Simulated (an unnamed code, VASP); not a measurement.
**One calculation of NbSb, two programs**

INCAR

```
PREC     = Accurate       # precision mode
ENCUT    = 520            # plane-wave cutoff, eV
EDIFF    = 1E-6           # SCF threshold, eV
ISMEAR   = 0              # smearing method
SIGMA    = 0.05           # smearing width, eV
LREAL    = F              # projectors in reciprocal space
LASPH    = T              # aspherical terms in the spheres
NELM     = 60             # most SCF steps
ALGO     = Normal         # electronic algorithm
ISIF     = 2              # what is computed and relaxed
LWAVE    = F              # write WAVECAR
LCHARG   = F              # write CHGCAR
GGA      = PS             # functional
NBANDS   = 26             # bands
```

KPOINTS

```
Automatic mesh
0
Gamma
  10 10 6
```

The input POSCAR:

```
NbSb
1.0
    3.1332512315      0.0000000000      0.0000000000
   -1.5666256157      2.7134751629      0.0000000000
    0.0000000000      0.0000000000     10.0547591150
Nb Sb
2 2
Direct
    0.6666666667      0.3333333333     -0.0488632132
    0.3333333333      0.6666666667      0.4511367868
    0.6703519777      0.3407039554      0.6740632132
    0.3333333333      0.6666666667      0.1740632132
```

Input for the unnamed code:

```yaml
crystal:
  lattice:
    - [3.1332512315, 0.0, 0.0]
    - [-1.5666256157, 2.7134751629, 0.0]
    - [0.0, 0.0, 10.054759115]
  atoms:
    - { symbol: Nb, position: [0.6666666667, 0.3333333333, -0.0488632132] }
    - { symbol: Nb, position: [0.3333333333, 0.6666666667, 0.4511367868] }
    - { symbol: Sb, position: [0.6703519777, 0.3407039554, 0.6740632132] }
    - { symbol: Sb, position: [0.3333333333, 0.6666666667, 0.1740632132] }
basis:
  ecutwfc: 420
  ecutrho_ratio: 4
kpoints:
  mp_grid: { grid: [10, 10, 6] }
hamiltonian:
  xc: pbesol
scf:
  occupations: { method: gaussian, width: 0.05 }
output:
  forces: true
  stress: true
  eigenvalues: true
```

Alike in both runs: task single point; functional PBEsol; k mesh 10 × 10 × 6; occupations gaussian, width 0.05 eV; no spin polarisation.

|  | VASP | unnamed code |
| --- | --- | --- |
| version | VASP 6.6.1 | unnamed code |
| potentials or method | VASP PAW PBE potentials, release 64 (Nb_sv, Sb), cutoff 520 eV | scalar-relativistic, plane waves, PAW |
| valence electrons in the cell | 36 | 56 |

```csv
,VASP,unnamed code,unnamed code less VASP
gap on the k mesh at the Fermi level (eV),none,none,-
pressure (GPa),0.0,0.0,-0.01
"traceless stress, the component that is largest in VASP (GPa)",-0.16,-0.16,-0.001
rms of the force components (eV/Å),0.012,0.010,-0.0025
```

VASP's potentials were made for PBE, not for PBEsol. Atom by atom the forces differ by 0.008 eV/Å (rms over components). A gap of «none» marks a metal or a gap that the smearing closes. VASP's potentials hold 36 valence electrons a cell and the unnamed code's 56, so a difference there can come from the potentials and not from the codes.

Spin-orbit coupling is off throughout.
